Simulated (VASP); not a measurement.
Wanted: the native input for a VASP 6.6.1 run.

```yaml
Task: single point
Functional: PBE
Potentials_or_basis: VASP PAW PBE potentials, release 64 (B, I)
Cutoff: 500 eV
k_mesh: 4 × 4 × 4
Occupations: gaussian, width 0.1 eV
Spin: no spin polarisation
Dipole_correction: no
Further_INCAR_settings: ALGO = Normal; EDIFF = 1e-06; NBANDS = 22
```

The structure of B6I lies in POSCAR:

```
B6I
1.0
    4.2783734839      0.0000000000      0.0000000000
    0.0000000000      4.2783734839      0.0000000000
    0.0000000000      0.0000000000      4.2783734839
B I
6 1
Direct
    0.6999316387      0.0000000000      0.0000000000
    0.3000683613      0.0000000000      0.0000000000
    0.0000000000      0.0000000000      0.6999316387
    0.0000000000      0.0000000000      0.3000683613
    0.0000000000      0.3000683613      0.0000000000
    0.0000000000      0.6999316387      0.0000000000
    0.5000000000      0.5000000000      0.5000000000
```

The cell was generated, and may not be a known phase.

One way to write it, as run:

INCAR

```
SYSTEM = B6I
  PREC = Accurate
  ENCUT = 500
  EDIFF = 1E-6
  ISMEAR = 0
  SIGMA = 0.1
  LREAL = .False.
  LASPH = .True.
  NELM = 120
  ALGO = Normal
  ISIF = 2
  LWAVE = .False.
  LCHARG = .True.
  GGA = PE
  LELF = .True.
  LVHAR = .True.
  NBANDS = 22
  GGA_COMPAT = .False.
```

KPOINTS

```
regular mesh
0
Gamma
  4 4 4
  0 0 0
```

Potentials or basis: VASP PAW PBE potentials, release 64 (B, I).

The run is started by

```bash
$ cat potpaw_PBE.64/B/POTCAR potpaw_PBE.64/I/POTCAR > POTCAR
$ mpirun -np 1 vasp_std > vasp.out
```

It gave:

```json
{"Pressure": "0.0 GPa", "Largest force": "0.004 eV/Å", "Band gap on the k mesh": "zero (an odd number of electrons rules out a gap without spin polarisation)"}
```

Caveat: the k points lie up to 0.37 Å⁻¹ apart, too coarse for converged energies and pressures of a metal; spin-orbit coupling is left out, which moves the levels of the heavy elements; an odd number of electrons without spin polarisation forces a metal; a magnetic or distorted state may lie lower.

Wall time 14 s on 1 thread of Intel Xeon 8481C (shared host), peak memory 0.18 GiB.
